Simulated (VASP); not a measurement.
# AgPt2 in VASP: single point with PBE

Aim: the single point of AgPt2 with PBE.

Program: VASP 6.6.1. These are calculated values, not measurements. Logs are shortened: lines on timing, memory, paths and dates and some standing lists are left out, and cuts for length are marked.

## Step 1: The cell of the first run

The cell holds a slab with vacuum, 6 atoms: a = 2.770 Å, b = 2.770 Å, c = 26.749 Å, α = 90.00°, β = 90.00°, γ = 120.00°.

## Step 2: Single point, PBE

Input file INCAR:

```
ALGO = Normal
DIPOL = 0.5 0.5 0.500
EDIFF = 1E-6
ENCUT = 400
GGA = PE
GGA_COMPAT = F
IDIPOL = 3
ISIF = 2
ISMEAR = -1
LASPH = T
LCHARG = F
LDIPOL = T
LREAL = F
LWAVE = F
NBANDS = 40
NELM = 120
NELMDL = -8
PREC = Accurate
SIGMA = 0.05
```

Input file KPOINTS:

```
k-points
0
Gamma
  11 11 1
```

Input file POSCAR:

```
AgPt2
1.0
    2.7701205287      0.0000000000      0.0000000000
   -1.3850602643      2.3989947493      0.0000000000
    0.0000000000      0.0000000000     26.7494492106
Ag Pt
2 4
Direct
    0.6666666667      0.3333333333      0.2803796049
    0.3333333333      0.6666666667      0.7196203951
    0.0000000000      0.0000000000      0.3697357512
    0.3333333333      0.6666666667      0.4568007078
    0.6666666666      0.3333333333      0.5431992922
    0.0000000000      0.0000000000      0.6302642488
```

Potentials or basis: VASP PAW PBE potentials, release 64 (Ag, Pt).

Command:

```bash
cat potpaw_PBE.64/Ag/POTCAR potpaw_PBE.64/Pt/POTCAR > POTCAR
mpirun -np 1 vasp_std > vasp.out
```

OUTCAR:

```text
EDIFF = 1E-6
   ENCUT = 400
   GGA = PE
   ISIF = 2
   ISMEAR = -1
   LASPH = T
   LREAL = F
   NELM = 120
   NELMDL = -8
   PREC = Accurate

 ion  position               nearest neighbor table
   1  0.667  0.333  0.280-   3 2.88   3 2.88   3 2.88
   2  0.333  0.667  0.720-   6 2.88   6 2.88   6 2.88
   3  0.000  0.000  0.370-   4 2.83   4 2.83   4 2.83   1 2.88   1 2.88   1 2.88
   4  0.333  0.667  0.457-   5 2.81   5 2.81   5 2.81   3 2.83   3 2.83   3 2.83
   5  0.667  0.333  0.543-   4 2.81   4 2.81   4 2.81   6 2.83   6 2.83   6 2.83
   6  0.000  0.000  0.630-   5 2.83   5 2.83   5 2.83   2 2.88   2 2.88   2 2.88

  LATTYP: Found a hexagonal cell.
 ALAT       =     2.7701205287
 C/A-ratio  =     9.6564206985

  Lattice vectors:

 A1 = (   2.7701205287,   0.0000000000,   0.0000000000)
 A2 = (  -1.3850602643,   2.3989947493,   0.0000000000)
 A3 = (   0.0000000000,   0.0000000000,  26.7494492106)

Analysis of symmetry for initial positions (statically):
=====================================================================
 Subroutine PRICEL returns:
 Original cell was already a primitive cell.

 Routine SETGRP: Setting up the symmetry group for a
 hexagonal supercell.

 Subroutine GETGRP returns: Found 12 space group operations
 (whereof 12 operations were pure point group operations)
 out of a pool of 24 trial point group operations.

The static configuration has the point symmetry D_3d.

Analysis of symmetry for dynamics (positions and initial velocities):
=====================================================================
 Subroutine PRICEL returns:
 Original cell was already a primitive cell.

 Routine SETGRP: Setting up the symmetry group for a
 hexagonal supercell.

 Subroutine GETGRP returns: Found 12 space group operations
 (whereof 12 operations were pure point group operations)
 out of a pool of 24 trial point group operations.

The dynamic configuration has the point symmetry D_3d.

 Subroutine INISYM returns: Found 12 space group operations
 (whereof 12 operations are pure point group operations),
 and found     1 'primitive' translations

----------------------------------------------------------------------------------------

                                     Primitive cell

  volume of cell :     177.7636

  direct lattice vectors                    reciprocal lattice vectors
     2.770120529  0.000000000  0.000000000     0.360995123  0.208420631  0.000000000
    -1.385060264  2.398994749  0.000000000     0.000000000  0.416841262  0.000000000
[... 94 lines left out ...]
   PSTRESS=    0.0 pullay stress
   NELECT =      62.0000    total number of electrons
   NUPDOWN=      -1.0000    fix difference up-down
   EMIN   =  10.00;   EMAX   =-10.00  energy-range for DOS
   EFERMI =   0.00;   METHOD = LEGACY
   ISMEAR =    -1;   SIGMA  =   0.05  broadening in eV -4-tet -1-fermi 0-gaus
   EFERMI_NEDOS =   21; number of points for ismear=-14 and -15
   IALGO  =     38    algorithm
   IMIX   =      4    mixing-type and parameters
     AMIX     =   0.40;   BMIX     =  1.00
     AMIX_MAG =   1.60;   BMIX_MAG =  1.00
  volume/ion in A,a.u.               =      29.63       199.93
  Fermi-wavevector in a.u.,A,eV,Ry     =   1.152368  2.177659 18.067879  1.327952
  Thomas-Fermi vector in A             =   2.289019
   LORBIT       =      0    0 simple, 1 ext, 2 COOP (PROOUT), +10 PAW based schemes
   GGA     = PE    functional components
   LHFCALC =     F    Hartree Fock is set to
   AEXX    =    0.0000 exact exchange contribution
   IVDW    =     0    specifies the selected vdW correction
   LEPSILON=     F    determine dielectric tensor
   LRPA    =     F    only Hartree local field effects (RPA)
 non-spin polarized calculation
  energy-cutoff  :      400.00
  volume of cell :      177.76
 maximum number of plane-waves:      3279
 NGX is ok and might be reduce to    18
   NGX =  9   NGY =  9   NGZ = 87

 number of electron      61.9999998 magnetization

 dipolmoment           0.000000      0.000000      0.000000 electrons x Angstroem

 Free energy of the ion-electron system (eV)
  ---------------------------------------------------
  ext. energy  EPLUGINS =         0.00000000
  ---------------------------------------------------
  free energy    TOTEN  =       -29.09994373 eV

  energy without entropy =      -29.03373557  energy(sigma->0) =      -29.06683965

 E-fermi :   3.0905     XC(G=0):  -7.5519

 val. band max:        3.0890701175   @ k =   0.1818   0.0909   0.0000
 cond. band min:       3.0963578820   @ k =   0.2727   0.0000   0.0000
 fundamental gap:      0.0072877646
 Fermi energy:         3.0904834132

 k-point     1 :       0.0000    0.0000    0.0000
  band No.  band energies     occupation
      1      -6.4249      2.00000
      2      -5.4799      2.00000
      3      -4.5138      2.00000
      4      -4.0499      2.00000
      5      -3.2195      2.00000
      6      -3.2191      2.00000
[... 677 lines left out ...]
     39       9.9713      0.00000
     40      10.0628      0.00000

------------------------ aborting loop because EDIFF is reached ----------------------------------------

 vacuum level on the upper side and lower side of the slab       (xc-potential included)        -0.196        -0.196

  FORCE on cell =-STRESS in cart. coord.  units (eV):
  Direction    XX          YY          ZZ          XY          YZ          ZX
  --------------------------------------------------------------------------------------
  -------------------------------------------------------------------------------------
  Total        2.7839121      2.7839121      1.0862933      0.0000000      0.0000000     -0.0000000
  in kB       25.0913073     25.0913073      9.7907259      0.0000000      0.0000000     -0.0000000
  external PRESSURE =      19.9911135 kB  Pullay stress =       0.0000000 kB

 VOLUME and BASIS-vectors are now :
 -----------------------------------------------------------------------------
  energy-cutoff  :      400.00
  volume of cell :      177.76
      direct lattice vectors                 reciprocal lattice vectors
     2.770120529  0.000000000  0.000000000     0.360995123  0.208420631  0.000000000
    -1.385060264  2.398994749  0.000000000     0.000000000  0.416841262  0.000000000
     0.000000000  0.000000000 26.749449211     0.000000000  0.000000000  0.037383947

 POSITION                                       TOTAL-FORCE (eV/Angst)
 -----------------------------------------------------------------------------------
      1.38506      0.79966      7.50000         0.000000      0.000000     -0.100860
     -0.00000      1.59933     19.24945        -0.000000     -0.000000      0.100860
      0.00000      0.00000      9.89023        -0.000000      0.000000     -0.029061
     -0.00000      1.59933     12.21917        -0.000000     -0.000000      0.065715
      1.38506      0.79966     14.53028         0.000000     -0.000000     -0.065715
      0.00000      0.00000     16.85922         0.000000      0.000000      0.029061
 -----------------------------------------------------------------------------------
    total drift:                                0.000000      0.000000     -0.000000

  FREE ENERGIE OF THE ION-ELECTRON SYSTEM (eV)
  ---------------------------------------------------
  free  energy   TOTEN  =       -29.0999437319 eV

  energy  without entropy=      -29.0337355692  energy(sigma->0) =      -29.06683965

 vacuum level on the upper side and lower side of the slab         7.683         7.683
```

Wall time 3.7 min (1 thread of Intel Xeon 8481C, shared host); peak memory 0.26 GiB.

What came out:

| Property | Result |
| --- | --- |
| Free energy | -29.0999 eV |
| Largest force | 0.101 eV/Å |
| Band gap on the k mesh | zero (bands 31 and 32 overlap by 5.09 eV) |

Forces on the atoms (eV/Å):
```
Ag   0.000  0.000 -0.101
Ag   0.000  0.000  0.101
Pt   0.000  0.000 -0.029
Pt   0.000  0.000  0.066
Pt   0.000  0.000 -0.066
Pt   0.000  0.000  0.029
```

Caveat: spin-orbit coupling is left out, which moves the levels of the heavy elements.
